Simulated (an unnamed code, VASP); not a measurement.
**Two plane-wave programs on NaH**

```
Na H
1.0
     0.00000    2.34546    2.34546
     2.34546    0.00000    2.34546
     2.34546    2.34546    0.00000
Na H
1 1
Direct
  0.00000 0.00000 0.00000
  0.50000 0.50000 0.50000
```

Alike in both runs: functional LDA; k mesh 10 × 10 × 10; occupations fermi-dirac, width 0.02 eV; no spin polarisation.

The unnamed code relaxed the structure, and its values are those at the end. VASP's run is a single point on that final structure, the one shown.

|  | VASP | unnamed code |
| --- | --- | --- |
| version | VASP 6.6.1 | unnamed code |
| potentials or method | VASP PAW LDA potentials, release 64 (Na_pv, H), cutoff 520 eV | PAW plane waves |
| valence electrons in the cell | 8 | 10 |

The unnamed code gave:

```
gap on the k mesh at the Fermi level (eV) : 3.57
pressure (GPa)                            : 0.0
```

**Question.** What did VASP give for the same quantities?

**Answer.** gap on the k mesh at the Fermi level (eV): 3.57; pressure (GPa): -0.1.

LDA's correlation is that of Perdew and Zunger in VASP and of Perdew and Wang (1992) in the unnamed code. VASP's potentials hold 8 valence electrons a cell and the unnamed code's 10, so a difference there can come from the potentials and not from the codes.

Time and hardware:

- unnamed code: 2 s of wall time on 2 threads of an Intel Xeon Platinum 8488C (Sapphire Rapids), started by `dft run input.yaml --threads 2 --pin off --max-ram 5632MiB --backend cpu --events-out ev --progress --plain --runs-dir out`.

Each run was timed once on a shared host, so it is rough. The unnamed code's time covers its whole relaxation, of 5 steps. The unnamed code was a development build.
